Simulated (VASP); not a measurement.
**SrTiO3: single point with PBE+D3(BJ)**

SrTiO3:

```xyz
5
Lattice="4.0200 0.0000 0.0000 0.0000 4.0200 0.0000 0.0000 0.0000 4.0200" Properties=species:S:1:pos:R:3 pbc="T T T"
Sr    0.0000    0.0000    0.0000
Ti    2.0100    2.0100    2.0100
O     2.0100    2.0100    0.0000
O     2.0100    0.0000    2.0100
O     0.0000    2.0100    2.0100
```

```
Program                : VASP 6.6.1
Task                   : single point
Functional             : PBE
Dispersion             : D3(BJ)
Potentials or basis    : VASP PAW PBE potentials, release 64 (Sr_sv, Ti_sv, O)
Cutoff                 : 600 eV
k mesh                 : 4 × 4 × 4
Occupations            : gaussian, width 0.05 eV
Spin                   : no spin polarisation
Dipole correction      : no
Further INCAR settings : ALGO = Normal; EDIFF = 1e-06; NBANDS = 28
```

- Pressure: -12.0 GPa
- Band gap on the k mesh: 1.67 eV (least direct gap 2.07 eV)
- Dispersion energy per atom: -0.243 eV

Levels at points of the mesh, in eV from the valence-band top:
```tsv
k point	band 17	band 18	band 19	band 20	band 21	band 22	band 23	band 24
(0.00, 0.00, 0.00)	-1.03	-0.39	-0.39	-0.39	1.67	1.67	1.67	3.69
(0.50, 0.00, 0.00)	-2.15	-1.73	-0.73	-0.73	1.80	3.33	3.33	3.70
(0.50, 0.50, 0.00)	-1.76	-1.48	-1.48	-0.08	3.33	3.33	3.75	4.54
(0.50, 0.50, 0.50)	-3.49	0.00	0.00	0.00	3.91	3.91	3.91	6.60
```

It took 26 s on 1 thread of Intel(R) Xeon(R) Processor (Emerald Rapids) (shared host), peak memory 0.2 GiB.

Caveat: the cell stands under tension. A k mesh can miss the band edges.
